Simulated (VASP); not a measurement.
A run of VASP 6.6.1 is set up as follows.

The input INCAR:

```
PREC = Accurate
ENCUT = 520
EDIFF = 1E-6
ISMEAR = 0
SIGMA = 0.05
LREAL = Auto
LASPH = T
NELM = 150
ALGO = Normal
ISIF = 2
LWAVE = F
LCHARG = F
ISPIN = 2
MAGMOM = 0 0 0 0 0 0 0 0 0 0 0 0 0 0 0 0 0 0 0 0 0 0 0 0 0 0 0 0 0 0 0 0 0 0 0 0 0 0 0 0 0 0 0 0 0 0 0 0 0
LORBIT = 11
GGA = PE
NBANDS = 242
LUSENCCL = F
```

The input KPOINTS:

```
regular mesh
0
Gamma
  2 2 1
```

POSCAR

```
Sn16HO32
1.0
   -4.7880040000     -4.8665820000      3.2408980000
   -4.7880040000      4.8665820000      3.2408980000
   -9.5760080000      0.0000000000     -6.4817960000
Sn O H
16 32 1
Direct
    0.7486844423      0.2478729904      0.7482059946
   -0.0021355067      0.5013899753      0.4992534914
    0.2512995581      0.7469474357      0.7488413528
    0.2492325665      0.7522088406      0.2494343028
    0.4980293577     -0.0141026252     -0.0088229257
    0.5001204618     -0.0012049318      0.4993366553
    0.7566384399      0.2515296277      0.2529770085
   -0.0007990857      0.4987833238     -0.0019508595
   -0.0034513765     -0.0008252077     -0.0027597076
    0.2470638583      0.2486776068      0.7479559755
    0.5024951229      0.5052663372     -0.0026713577
    0.4986449527      0.5000683663      0.4993521236
    0.7487284292      0.7508099363      0.2483235774
    0.7541068216      0.7445185594      0.7448730676
    0.0006569678     -0.0019682071      0.5008730995
    0.2438915883      0.2557116332      0.2584926663
    0.7657194789      0.0735736251      0.9221053758
    0.0177074372      0.3273856736      0.6727974501
    0.2725848772      0.5681182894      0.9235243818
    0.2697957937      0.5746022401      0.4208819419
    0.5200391430      0.8234301999      0.1681941670
    0.5212462884      0.8238426446      0.6720302955
    0.7718930211      0.0741559132      0.4234657241
    0.0281289367      0.3229888238      0.1705706072
    0.8260641490      0.0172037620      0.6729220597
    0.0708618653      0.2701317141      0.4270518492
    0.3257757042      0.5182637182      0.6725860600
    0.3272165730      0.5184886792      0.1705886088
    0.5809510111      0.7666016815      0.9167322117
    0.5750070117      0.7712776175      0.4209197060
    0.8114195103      0.0276740220      0.1680298818
    0.0753223961      0.2677345437      0.9225226321
    0.6739869386      0.4759807065      0.8261999582
    0.9250003185      0.7293534945      0.5733330078
    0.1741027392      0.9761712039      0.8260411304
    0.1734041262      0.9828387600      0.3259505984
    0.4529752576      0.2097591931      0.0852014052
    0.4224569663      0.2285080332      0.5752800044
    0.6748686719      0.4804793507      0.3260508575
    0.9227624910      0.7289962767      0.0753318914
    0.4753628946      0.1749759202      0.8269915907
    0.7281605495      0.4239395429      0.5759608894
    0.9809563659      0.6707052646      0.8247865867
    0.9799448410      0.6742505948      0.3238296217
    0.2267179188      0.9251736410      0.0751898889
    0.2301954601      0.9212545793      0.5756761133
    0.4816103957      0.1748652370      0.3249403887
    0.7294689597      0.4210424390      0.0774150538
    0.5641968164      0.1631591521      0.1190387134
```

Potentials or basis: VASP PAW PBE potentials, release 64 (Sn_d, O, H).

The run is started by

```sh
$ cat potpaw_PBE.64/Sn_d/POTCAR potpaw_PBE.64/O/POTCAR potpaw_PBE.64/H/POTCAR > POTCAR
$ mpirun -np 1 vasp_std > vasp.out
```

(1) Predict the net moment.

(2) Estimate the pressure.

(3) What does it give for the largest force?

Answers

(1) 0.00 μB per cell.

(2) 3.4 GPa.

(3) 0.104 eV/Å.

Caveat: the k points lie up to 0.59 Å⁻¹ apart; no moment was typed at the start, so none could form.

Timing: the PBE single point behind this (49 atoms in its input) took 3.4 min of wall time on one NVIDIA H100 GPU, with one MPI rank of AMD EPYC 7R13 (Zen 3). The host and GPU were shared, so the time is rough.
